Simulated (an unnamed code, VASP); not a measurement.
**One calculation of Ti, two programs**

```xyz
1
Lattice="-1.7702 1.6278 1.6278 1.7702 -1.6278 1.6278 1.7702 1.6278 -1.6278" Properties=species:S:1:pos:R:3 pbc="T T T"
Ti    0.0000    0.0000    0.0000
```

Change from the starting cell: strain +0.0875 x Voigt [1, 0, 0, 0, 0, 0], atoms carried along.

Alike in both runs: task single point; functional PBE; k mesh 26 × 26 × 26; occupations gaussian, width 0.15 eV; no spin polarisation.

```csv
,VASP,unnamed code
version,VASP 6.6.1,unnamed code
potentials or method,"VASP PAW PBE potentials, release 64 (Ti_sv)","scalar-relativistic, plane waves, PAW"
plane-wave cutoff (eV),520,420
valence electrons in the cell,12,12
```

The unnamed code gave:

```
gap on the k mesh at the Fermi level (eV)                     : none
pressure (GPa)                                                : -7.5
traceless stress, the component that is largest in VASP (GPa) : 1.31
```

Task: Estimate VASP's values.

Result: gap on the k mesh at the Fermi level (eV): none; pressure (GPa): -7.7; traceless stress, the component that is largest in VASP (GPa): 1.31.

A gap of «none» marks a metal or a gap that the smearing closes. With one functional, cell and mesh, what is left measures potentials, basis and numerics.

Run times:

|  | VASP | unnamed code |
| --- | --- | --- |
| wall time | not given | 11 s |
| run on | 1 core | 1 thread |
| processor | Intel Xeon Platinum 8259CL (Skylake/Cascade Lake) | AMD EPYC 7R13 (Zen 3) |
| launch command | `mpirun -np 1 vasp_std > vasp.out` | `dft run input.yaml --threads 1 --pin off --max-ram 2560MiB --backend cpu --events-out ev --progress --plain --runs-dir out` |

Each time is that of a single run on a host shared with other jobs, which can slow it. A run may also have computed things that aren't shown. The unnamed code was a development build. These times show the scale of the cost.
